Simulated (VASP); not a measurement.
C: single point with r2SCAN

Crystal: C.

```
C
1.0
     2.45589    0.07675    0.00000
    -1.16148    2.08849    0.00000
     0.00000    0.00000    7.04979
C
4
Direct
  0.00000 0.00000 0.00250
  0.00000 0.00000 0.50250
  0.33333 0.66667 0.00250
  0.66667 0.33333 0.50250
```

This cell differs from its parent crystal: strain +0.0625 x Voigt [0, 0, 0, 0, 0, 1].

```
Program                : VASP 6.6.1
Task                   : single point
Functional             : r2SCAN
Potentials or basis    : VASP PAW PBE potentials, release 64 (C)
Cutoff                 : 520 eV
k mesh                 : 24 × 24 × 8
Occupations            : gaussian, width 0.15 eV
Spin                   : no spin polarisation
Dipole correction      : no
Further INCAR settings : ALGO = Normal; EDIFF = 1e-07; NBANDS = 16
```

```
Pressure      : 2.0 GPa
Largest force : 0.731 eV/Å
```

Forces on the atoms (eV/Å):
```
C   -0.716  0.125  0.000
C    0.716 -0.125  0.000
C    0.720 -0.125  0.000
C   -0.720  0.125  0.000
```

Stress tensor (GPa, compression positive):
```
  3.11 -28.52   0.00
-28.52   2.98   0.00
  0.00   0.00  -0.08
```

Wall time 44 min on 1 thread of Oxide Virtual Turin-like Processor (shared host), peak memory 0.61 GiB.

Caveat: the cell differs from its parent crystal (strain +0.0625 x Voigt [0, 0, 0, 0, 0, 1]); the PAW data sets were made with another functional, which shifts forces and pressure a little.
